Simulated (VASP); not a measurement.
Write the native input for VASP 6.6.1 that does the following.

```yaml
Task: single point
Functional: PBE
Potentials_or_basis: VASP PAW PBE potentials, release 64 (C)
Cutoff: 600 eV
k_mesh: 6 × 6 × 8
Occupations: gaussian, width 0.1 eV
Spin: no spin polarisation
Dipole_correction: no
Further_INCAR_settings: ALGO = Normal; EDIFF = 1e-06; NBANDS = 16
```

The structure of C lies in POSCAR:

```
C
1.0
    1.8857934254     -3.1304723809      0.0264942394
    1.8857934254      3.1304723809      0.0264942394
   -0.9564171064      0.0000000000      2.2869408160
C
4
Direct
    0.8138214191      0.4353424215      0.8057925413
    0.0566764875      0.9433235125      0.0000000000
    0.5646575785      0.1861785809      0.1942074587
    0.9139395949      0.0860604051      0.5000000000
```

The cell was generated, and may not be a known phase.

These files were run (other wordings do the same):

INCAR

```
PREC = Accurate ; ENCUT = 600
EDIFF = 1E-6 ; ISMEAR = 0
SIGMA = 0.1 ; LREAL = False
LASPH = True ; NELM = 120
ALGO = Normal ; ISIF = 2
LWAVE = False ; LCHARG = False
GGA = PE ; NBANDS = 16
GGA_COMPAT = False
```

KPOINTS

```
regular mesh
0
Gamma
  6 6 8
```

Potentials or basis: VASP PAW PBE potentials, release 64 (C).

Launch:

```sh
$ cat potpaw_PBE.64/C/POTCAR > POTCAR
$ mpirun -np 1 vasp_std > vasp.out
```

Results of the run:

The pressure is 0.1 GPa and the largest force is 0.039 eV/Å. The band gap on the k mesh is 0.58 eV (least direct gap 3.19 eV).

Wall time 53 s on 1 thread of Intel Xeon 8481C, on a shared host, peak memory 0.16 GiB.
